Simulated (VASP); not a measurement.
Set up this calculation in VASP 6.6.1, as the native input.

| Quantity | Value |
| --- | --- |
| Task | single point |
| Functional | PBE |
| Potentials or basis | VASP PAW PBE potentials, release 64 (H) |
| Cutoff | 520 eV |
| k mesh | 20 × 20 × 20 |
| Occupations | fermi-dirac, width 0.05 eV |
| Spin | no spin polarisation |
| Dipole correction | no |
| Further INCAR settings | ALGO = Normal; EDIFF = 1e-06; NBANDS = 6 |

The structure of H lies in POSCAR:

```
H
1.0
   -0.8898372706      0.8898372706      0.8898372706
    0.8898372706     -0.8898372706      0.8898372706
    0.8898372706      0.8898372706     -0.8898372706
H
1
Direct
    0.0000000000      0.0000000000      0.0000000000
```

This cell differs from its parent crystal: volume scaled by 0.95.

These files were run (other wordings do the same):

INCAR

```
ALGO = Normal
EDIFF = 1E-6
ENCUT = 520
GGA = PE
ISIF = 2
ISMEAR = -1
LASPH = True
LCHARG = True
LELF = True
LREAL = False
LVHAR = True
LWAVE = False
NBANDS = 6
NELM = 80
PREC = Accurate
SIGMA = 0.05
```

KPOINTS

```
k-points
0
Gamma
  20 20 20
```

Potentials or basis: VASP PAW PBE potentials, release 64 (H).

Launch:

```bash
$ cat potpaw_PBE.64/H/POTCAR > POTCAR
$ mpirun -np 1 vasp_std > vasp.out
```

It gave:

```yaml
Pressure: 5.5 GPa
```

Run time: 2.1 s on 1 thread of AMD EPYC 9R45 96-Core Processor (Zen 5), with other jobs on the host, peak memory 0.07 GiB.
